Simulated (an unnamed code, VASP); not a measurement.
**SrCd in VASP and in the unnamed code**

```xyz
2
Lattice="4.0163 0.0000 0.0000 0.0000 4.0163 0.0000 0.0000 0.0000 4.0163" Properties=species:S:1:pos:R:3 pbc="T T T"
Sr    2.0081    2.0081    2.0081
Cd    0.0000    0.0000    0.0000
```

Change from the starting cell: volume scaled by 1.01.

Alike in both runs: task single point; functional LDA; k mesh 10 × 10 × 10; occupations fermi-dirac, width 0.08 eV; no spin polarisation.

|  | VASP | unnamed code |
| --- | --- | --- |
| version | VASP 6.6.1 | unnamed code |
| potentials or method | VASP PAW LDA potentials, release 64 (Sr_sv, Cd), cutoff 520 eV | all-electron LAPW, scalar-relativistic |

The unnamed code gave:

* pressure (GPa): -2.3

What did VASP give for the same quantities?

Pressure (GPa): -2.2.

LDA's correlation is that of Perdew and Zunger in VASP and of Perdew and Wang (1992) in the unnamed code. The unnamed code ran all-electron here, and VASP with PAW potentials.

Cost of the runs:

- unnamed code: 27 s of wall time on 1 thread of an Arm Neoverse N1, started by `dft run input.yaml --threads 1 --pin off --max-ram 3072MiB --backend cpu --events-out ev --progress --plain --runs-dir out`.

Each run was timed once on a host shared with other jobs, which can slow it. A time includes anything else that the run computed. The unnamed code was a development build.
